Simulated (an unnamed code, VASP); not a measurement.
**Ta: VASP beside the unnamed code**

The input INCAR:

```
SYSTEM = Ta
ALGO = Fast
EDIFF = 1E-6
ENCUT = 520
GGA = CA
ISIF = 2
ISMEAR = 0
LASPH = .True.
LCHARG = .False.
LREAL = .False.
LWAVE = .False.
NBANDS = 12
NELM = 60
PREC = Accurate
SIGMA = 0.15
```

The input KPOINTS:

```
k-points
0
Gamma
  22 22 22
  0 0 0
```

Contents of POSCAR:

```
Ta
1.0
   -1.7311851792      1.6522386238      1.6522386238
    1.6522386238     -1.7311851792      1.6522386238
    1.6522386238      1.6522386238     -1.7311851792
Ta
1
Direct
    0.0000000000      0.0000000000      0.0000000000
```

Input for the unnamed code:

```yaml
crystal:
  lattice:
    - [-1.7311851792, 1.6522386238, 1.6522386238]
    - [1.6522386238, -1.7311851792, 1.6522386238]
    - [1.6522386238, 1.6522386238, -1.7311851792]
  atoms:
    - { symbol: Ta, position: [0.0, 0.0, 0.0] }
basis:
  ecutwfc: 420
kpoints:
  mp_grid: { grid: [22, 22, 22] }
hamiltonian:
  xc: lda
scf:
  occupations: { method: gaussian, width: 0.15 }
output:
  forces: true
  stress: true
  eigenvalues: true
```

Alike in both runs: task single point; functional LDA; k mesh 22 × 22 × 22; occupations gaussian, width 0.15 eV; no spin polarisation.

|  | VASP | unnamed code |
| --- | --- | --- |
| version | VASP 6.6.1 | unnamed code |
| potentials or method | VASP PAW LDA potentials, release 64 (Ta_pv) | scalar-relativistic, plane waves, PAW |
| plane-wave cutoff (eV) | 520 | 420 |
| valence electrons in the cell | 11 | 13 |

|  | VASP | unnamed code | unnamed code less VASP |
| --- | --- | --- | --- |
| gap on the k mesh at the Fermi level (eV) | none | none | - |
| pressure (GPa) | -7.8 | -8.5 | -0.74 |
| traceless stress, the component that is largest in VASP (GPa) | 2.41 | 2.40 | -0.009 |

LDA's correlation is that of Perdew and Zunger in VASP and of Perdew and Wang (1992) in the unnamed code. A gap of «none» marks a metal or a gap that the smearing closes. VASP's potentials hold 11 valence electrons a cell and the unnamed code's 13, so a difference there can come from the potentials and not from the codes.

Neither program's run includes spin-orbit coupling.
